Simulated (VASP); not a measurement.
Se: single point with PBE

Se:

```
CELL_PARAMETERS angstrom
4.59389 0.00000 0.00000
-2.29695 3.97843 0.00000
0.00000 0.00000 5.04191
ATOMIC_POSITIONS crystal
Se 0.21468 0.00000 0.33333
Se 0.00000 0.21468 0.66667
Se 0.78532 0.78532 0.00000
```

```yaml
Program: VASP 6.6.1
Task: single point
Functional: PBE
Potentials_or_basis: VASP PAW PBE potentials, release 64 (Se)
Cutoff: 520 eV
k_mesh: 6 × 6 × 6
Occupations: gaussian, width 0.02 eV
Spin: no spin polarisation
```

```json
{
  "Pressure": "0.0 GPa",
  "Largest force": "0.035 eV/Å",
  "Band gap on the k mesh": "1.08 eV (least direct gap 1.31 eV)"
}
```

Forces in eV/Å, atoms in the order of the input:
```
Se   0.035  0.000  0.000
Se  -0.018  0.030  0.000
Se  -0.018 -0.030  0.000
```

Levels at points of the mesh, in eV from the valence-band top:
```tsv
k point	band 7	band 8	band 9	band 10	band 11	band 12
(0.00, 0.00, 0.00)	-1.84	-1.84	-0.29	2.01	2.01	2.38
(0.50, 0.00, 0.00)	-2.50	-1.71	-0.82	2.08	2.51	3.81
(0.00, 0.00, 0.50)	-1.27	-1.27	-0.89	1.39	1.47	1.47
(0.50, 0.00, 0.50)	-1.45	-1.03	0.00	1.55	2.63	2.99
```

Wall time 37 s on 1 thread of Intel(R) Xeon(R) Platinum 8488C (Sapphire Rapids) (shared host), peak memory 0.22 GiB.

A k mesh can miss the band edges.
